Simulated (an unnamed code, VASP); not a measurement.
## One calculation of NiO, two programs

POSCAR

```
NiO
1.0
    0.0000000000      2.0979100000      2.0979100000
    2.0979100000      0.0000000000      2.0979100000
    2.0979100000      2.0979100000      0.0000000000
Ni O
1 1
Direct
    0.0000000000      0.0000000000      0.0000000000
    0.5000000000      0.5000000000      0.5000000000
```

Contents of INCAR.step1:

```
SYSTEM = NiO
ALGO = Normal
EDIFF = 1E-5
ENCUT = 660
GGA = PE
GGA_COMPAT = .FALSE.
ISMEAR = 1
ISPIN = 2
LASPH = .TRUE.
LCHARG = .FALSE.
LDAU = .TRUE.
LDAUJ = 0 0
LDAUL = 2 -1
LDAUTYPE = 2
LDAUU = 3.1 0
LMAXMIX = 4
LREAL = .FALSE.
LWAVE = .TRUE.
MAGMOM = 2 0
NBANDS = 19
NELM = 200
PREC = Accurate
SIGMA = 0.3
```

INCAR.step2

```
SYSTEM = NiO
ALGO = Normal
EDIFF = 1E-6
ENCUT = 660
GGA_COMPAT = .FALSE.
ISIF = 2
ISMEAR = 1
ISPIN = 2
ISTART = 1
LASPH = .TRUE.
LCHARG = .FALSE.
LDAU = .TRUE.
LDAUJ = 0 0
LDAUL = 2 -1
LDAUPRINT = 1
LDAUTYPE = 2
LDAUU = 3.1 0
LMAXMIX = 4
LMIXTAU = .TRUE.
LORBIT = 11
LREAL = .FALSE.
LWAVE = .FALSE.
MAGMOM = 2 0
METAGGA = R2SCAN
NBANDS = 19
NELM = 200
PREC = Accurate
SIGMA = 0.3
```

File KPOINTS:

```
k-points
0
G
  9 9 9
  0 0 0
```

Input for the unnamed code:

```yaml
crystal:
  lattice:
    - [0.0, 2.09791, 2.09791]
    - [2.09791, 0.0, 2.09791]
    - [2.09791, 2.09791, 0.0]
  atoms:
    - { symbol: Ni, position: [0.0, 0.0, 0.0], spin: 2.0 }
    - { symbol: O, position: [0.5, 0.5, 0.5] }
magnetization:
  spin_polarized: true
hamiltonian:
  xc: r2scan
  pseudopotentials: { kind: paw }
  hubbard: { sites: [{ species: Ni, l: d, u_eff: 3.1 }] }
basis:
  ecutwfc: 500
kpoints:
  mp_grid: { grid: [9, 9, 9] }
scf:
  occupations: { method: methfessel_paxton, width: 0.3 }
  lower_state_search: "off"
  max_iter: 50
output:
  forces: true
  stress: true
```

Alike in both runs: task single point; functional r2SCAN; k mesh 9 × 9 × 9; occupations methfessel-paxton of order 1, width 0.3 eV; collinear spin; Hubbard terms Ni d U = 3.1 eV.

|  | VASP | unnamed code |
| --- | --- | --- |
| version | VASP 6.6.1 | unnamed code |
| potentials or method | VASP PAW PBE potentials, release 64 (Ni, O) | PAW, plane waves, scalar-relativistic |
| plane-wave cutoff (eV) | 660 | 500 |
| valence electrons in the cell | 16 | 24 |

The unnamed code gave:

- pressure (GPa): 1.5
- net moment per atom (μB): 1.00
- size of the moment on the site where the two differ most (μB): 1.73

**Question.** What did VASP give for the same quantities?

**Answer.** Pressure (GPa): -3.1; net moment per atom (μB): 1.00; size of the moment on the site where the two differ most (μB): 1.79.

VASP's potentials were made for PBE, not for r2SCAN. Site moments also hang on the region over which each program counts them. The programs project onto different local orbitals, so the same U acts differently, and such runs can settle in different states. VASP's potentials hold 16 valence electrons a cell and the unnamed code's 24, so a difference there can come from the potentials and not from the codes. The unnamed code's warnings: stability check not made.

Cost of the runs:

|  | unnamed code | VASP |
| --- | --- | --- |
| wall time | 3.9 s | not given |
| run on | 2 threads | 1 core |
| processor | Arm Neoverse V1 | AMD EPYC (Zen 3) |
| launch command | `dft run input.yaml --threads 2 --pin off --max-ram 5120MiB --backend cpu --events-out ev --progress --plain --runs-dir out` | `mpirun -np 1 vasp_std > vasp.out` |

Each run was timed once on a host shared with other jobs, which can slow it. A time includes anything else that the run computed. The unnamed code was a development build. These times show the scale of the cost.
